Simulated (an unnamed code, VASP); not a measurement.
# One calculation of Ga2AsP, two programs

Contents of INCAR:

```
SYSTEM = Ga2AsP
PREC = Accurate ; ENCUT = 520
EDIFF = 1E-6 ; ISMEAR = 0
SIGMA = 0.01 ; LREAL = .FALSE.
LASPH = .TRUE. ; NELM = 100
ALGO = Normal ; ISIF = 2
LWAVE = .FALSE. ; LCHARG = .TRUE.
GGA = PE ; LELF = .TRUE.
LVHAR = .TRUE. ; NBANDS = 26
```

KPOINTS

```
Automatic mesh
0
G
  6 6 4
  0 0 0
```

The input POSCAR:

```
Ga2AsP
1.0
    3.9183897704      0.0000000000      0.0000000000
   -1.9591948852      3.3934250831      0.0000000000
    0.0000000000      0.0000000000      6.4588142234
P As Ga
1 1 2
Direct
    0.6666666667      0.3333333333     -0.0001326267
    0.3333333333      0.6666666667      0.4988408442
    0.6666666667      0.3333333333      0.6329185593
    0.3333333333      0.6666666667      0.1183732232
```

Input for the unnamed code:

```yaml
crystal:
  lattice:
    - [3.9183897704, 0.0, 0.0]
    - [-1.9591948852, 3.3934250831, 0.0]
    - [0.0, 0.0, 6.4588142234]
  atoms:
    - { symbol: P, position: [0.6666666667, 0.3333333333, -0.0001326267] }
    - { symbol: As, position: [0.3333333333, 0.6666666667, 0.4988408442] }
    - { symbol: Ga, position: [0.6666666667, 0.3333333333, 0.6329185593] }
    - { symbol: Ga, position: [0.3333333333, 0.6666666667, 0.1183732232] }
kpoints:
  mp_grid: { grid: [6, 6, 4] }
hamiltonian:
  xc: pbe
scf:
  occupations: { method: fixed }
  n_extra_bands: 5
output:
  forces: true
  stress: true
  eigenvalues: true
  write_density: true
  write_potential: true
  elf: true
  volumetric_format: npy
```

Alike in both runs: task single point; functional PBE; k mesh 6 × 6 × 4; no spin polarisation.

|  | VASP | unnamed code |
| --- | --- | --- |
| version | VASP 6.6.1 | unnamed code |
| potentials or method | VASP PAW PBE potentials, release 64 (P, As, Ga_d) | plane waves, PAW |
| plane-wave cutoff (eV) | 520 | 420 |
| occupations | gaussian, width 0.01 eV | fixed |
| valence electrons in the cell | 36 | 46 |

|  | VASP | unnamed code | unnamed code less VASP |
| --- | --- | --- | --- |
| gap on the k mesh at the Fermi level (eV) | 0.88 | 0.89 | +0.007 |
| pressure (GPa) | 2.7 | 2.6 | -0.11 |
| rms of the force components (eV/Å) | 0.027 | 0.021 | -0.0060 |

Atom by atom the forces differ by 0.007 eV/Å (rms over components). VASP's potentials hold 36 valence electrons a cell and the unnamed code's 46, so a difference there can come from the potentials and not from the codes.

How long it took:

- unnamed code: 2.8 s of wall time on 4 threads (processor not recorded), started by `dft run input.yaml --threads 4 --pin off --max-ram 3686MiB --backend cpu --events-out ev --progress --plain --runs-dir out`.

Each run was timed once on a shared host, so it is rough. A run may also have computed things that aren't shown. The unnamed code was a development build.
